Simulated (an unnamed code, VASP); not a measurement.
**Two plane-wave programs on K2NaSb6Mo**

```
K Na Sb Mo
1.0
     0.00000    5.01180    5.01180
     5.01180    0.00000    5.01180
     5.01180    5.01180    0.00000
K Na Sb Mo
2 1 6 1
Direct
  0.25000 0.25000 0.25000
  0.75000 0.75000 0.75000
  0.50000 0.50000 0.50000
  0.76000 0.24000 0.24000
  0.24000 0.76000 0.24000
  0.24000 0.76000 0.76000
  0.76000 0.24000 0.76000
  0.24000 0.24000 0.76000
  0.76000 0.76000 0.24000
  0.00000 0.00000 0.00000
```

Alike in both runs: task single point; functional PBE; k mesh 3 × 3 × 3; no spin polarisation.

|  | VASP | unnamed code |
| --- | --- | --- |
| version | VASP 6.6.1 | unnamed code |
| potentials or method | VASP PAW PBE potentials, release 64 (K_sv, Na_pv, Sb, Mo_sv) | PAW plane waves |
| plane-wave cutoff (eV) | 500 | 420 |
| occupations | fermi-dirac, width 0.1 eV | fermi-dirac |
| valence electrons in the cell | 69 | 131 |

|  | VASP | unnamed code | unnamed code less VASP |
| --- | --- | --- | --- |
| gap on the k mesh at the Fermi level (eV) | none | none | - |
| pressure (GPa) | 20.3 | 20.4 | +0.12 |
| rms of the force components (eV/Å) | 1.349 | 1.363 | +0.0141 |

Atom by atom the forces differ by 0.014 eV/Å (rms over components). A gap of «none» marks a metal or a gap that the smearing closes. VASP's potentials hold 69 valence electrons a cell and the unnamed code's 131, so a difference there can come from the potentials and not from the codes.

The k mesh is coarse, so the values compare programs but aren't converged. Neither program's run includes spin-orbit coupling.

How long it took:

|  | VASP | unnamed code |
| --- | --- | --- |
| wall time | not given | 5 s |
| run on | 1 core | 1 thread |
| processor | Intel Xeon (Emerald Rapids) | Intel Xeon Platinum 8488C (Sapphire Rapids) |
| launch command | `mpirun -np 1 vasp_std > vasp.out` | `dft run input.yaml --threads 1 --pin off --max-ram 2560MiB --backend cpu --events-out ev --progress --plain --runs-dir out` |

Each run was timed once on a shared host, so it is rough. A time includes anything else that the run computed. The unnamed code was a development build.
